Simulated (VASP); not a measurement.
Set up this calculation in VASP 6.6.1, as the native input.

```yaml
Task: single point
Functional: r2SCAN
Potentials_or_basis: VASP PAW PBE potentials, release 64 (Cu, I)
Cutoff: 520 eV
k_mesh: 8 × 8 × 8
Occupations: fermi-dirac, width 0.02 eV
Spin: no spin polarisation
Dipole_correction: no
Further_INCAR_settings: ALGO = Normal; EDIFF = 1e-06; NBANDS = 16
```

CuI:

```
Cu I
1.0
     0.00000    3.01070    3.01070
     3.01070    0.00000    3.01070
     3.01070    3.01070    0.00000
Cu I
1 1
Direct
  0.25000 0.25000 0.25000
  0.00000 0.00000 0.00000
```

These files were run (other wordings do the same):

POSCAR

```
CuI
1.0
    0.0000000000      3.0106970401      3.0106970401
    3.0106970401      0.0000000000      3.0106970401
    3.0106970401      3.0106970401      0.0000000000
Cu I
1 1
Direct
    0.2500000000      0.2500000000      0.2500000000
    0.0000000000      0.0000000000      0.0000000000
```

INCAR.step1

```
PREC     = Accurate       # precision mode
ENCUT    = 520            # plane-wave cutoff, eV
ISMEAR   = -1             # smearing method
SIGMA    = 0.02           # smearing width, eV
LREAL    = False          # projectors in reciprocal space
LASPH    = True           # aspherical terms in the spheres
NELM     = 80             # most SCF steps
NBANDS   = 16             # bands
GGA      = PE             # functional
ALGO     = Normal         # electronic algorithm
EDIFF    = 1E-4           # SCF threshold, eV
LWAVE    = True           # write WAVECAR
LCHARG   = False          # write CHGCAR
```

INCAR.step2

```
PREC     = Accurate       # precision mode
ENCUT    = 520            # plane-wave cutoff, eV
EDIFF    = 1E-6           # SCF threshold, eV
ISMEAR   = -1             # smearing method
SIGMA    = 0.02           # smearing width, eV
LREAL    = False          # projectors in reciprocal space
LASPH    = True           # aspherical terms in the spheres
NELM     = 80             # most SCF steps
ALGO     = Normal         # electronic algorithm
ISIF     = 2              # what is computed and relaxed
LWAVE    = False          # write WAVECAR
LCHARG   = False          # write CHGCAR
METAGGA  = R2SCAN         # meta-GGA
LMIXTAU  = True         
NBANDS   = 16             # bands
ISTART   = 1
```

KPOINTS

```
Automatic mesh
0
Gamma
  8 8 8
```

Potentials or basis: VASP PAW PBE potentials, release 64 (Cu, I).

The run is started by

```bash
$ cat potpaw_PBE.64/Cu/POTCAR potpaw_PBE.64/I/POTCAR > POTCAR
$ cp INCAR.step1 INCAR
$ mpirun -np 1 vasp_std > vasp.out
$ cp INCAR.step2 INCAR
$ mpirun -np 1 vasp_std > vasp.out
```

It gave:

```json
{
 "Pressure": "0.0 GPa",
 "Band gap on the k mesh": "1.68 eV"
}
```

Caveat: the PAW data sets were made with another functional, which shifts forces and pressure a little; spin-orbit coupling is left out, which moves the levels of the heavy elements.

Run time: 84 s on 1 thread of Intel Xeon 8481C, on a shared host, peak memory 0.2 GiB.
